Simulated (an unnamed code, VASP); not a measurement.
## ReBPt: VASP beside the unnamed code

```
Re B Pt
1.0
     3.15765    0.00000    0.00000
     0.00000    1.48279    4.04539
     0.00000   -1.48279    4.04539
Re B Pt
1 1 1
Direct
  0.50000 0.99566 0.99566
  0.50000 0.29588 0.29588
  0.00000 0.71020 0.71020
```

Change from the starting cell: the structure that the rattled cell fell into.

Alike in both runs: functional PBE; k mesh 14 × 16 × 16; occupations gaussian, width 0.1 eV; no spin polarisation.

The unnamed code relaxed the structure, and its values are those at the end. VASP's run is a single point on that final structure, the one shown.

```csv
,VASP,unnamed code
version,VASP 6.6.1,unnamed code
potentials or method,"VASP PAW PBE potentials, release 64 (Re, B, Pt), cutoff 520 eV","scalar-relativistic, plane waves, PAW"
valence electrons in the cell,20,36
```

|  | VASP | unnamed code | unnamed code less VASP |
| --- | --- | --- | --- |
| gap on the k mesh at the Fermi level (eV) | none | none | - |
| pressure (GPa) | -0.1 | 0.0 | +0.06 |
| rms of the force components (eV/Å) | 0.013 | 0.000 | -0.0127 |

A gap of «none» marks a metal or a gap that the smearing closes. VASP's potentials hold 20 valence electrons a cell and the unnamed code's 36, so a difference there can come from the potentials and not from the codes.

Spin-orbit coupling is off throughout.

Time and hardware:

|  | VASP | unnamed code |
| --- | --- | --- |
| wall time | not given | 5.6 min |
| run on | 1 core | 1 thread |
| processor | Intel Xeon 6975P-C (Granite Rapids) | Arm Neoverse V1 |
| launch command | `mpirun -np 1 vasp_std > vasp.out` | `dft run input.yaml --threads 1 --pin off --max-ram 2560MiB --backend cpu --events-out ev --progress --plain --runs-dir out` |

Each time is that of a single run on a host shared with other jobs, which can slow it. The unnamed code's time covers its whole relaxation, of 7 steps. The unnamed code was a development build.
